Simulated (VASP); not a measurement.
System: PdSO, a slab with vacuum.

```
CELL_PARAMETERS angstrom
3.28952 0.00000 0.00000
-1.64476 2.84881 0.00000
0.00000 0.00000 29.16413
ATOMIC_POSITIONS crystal
Pd 0.00000 0.00000 0.31204
O 0.33333 0.66667 0.34501
S 0.66667 0.33333 0.26874
```

Base run:

| Quantity | Value |
| --- | --- |
| Program | VASP 6.6.1 |
| Functional | PBE |
| Potentials or basis | VASP PAW PBE potentials, release 64 (Pd, O, S) |
| Cutoff | 520 eV |
| k mesh | 12 × 12 × 1 |
| Occupations | gaussian, width 0.01 eV |
| Spin | no spin polarisation |

Its results: band gap on the k mesh 0.83 eV (least direct gap 1.35 eV); largest force 0.271 eV/Å.

Question: The run is repeated on the same cell with these changes: functional from PBE to r2SCAN. What comes out?

Answer: Band gap on the k mesh 0.99 eV (least direct gap 1.55 eV); largest force 0.031 eV/Å.

Caveats: the PAW data sets were made with another functional, which shifts forces and pressure a little (at least some runs).

A k mesh can miss the band edges.

Wall time of the runs with 3 atoms in the input: PBE single point, 3.6 min; r2SCAN single point, 8.1 min. They ran on one MPI rank of AMD EPYC 7R13 (Zen 3). The times give a sense of scale, and aren't a controlled comparison. The hosts were shared with other jobs, which can slow a run.
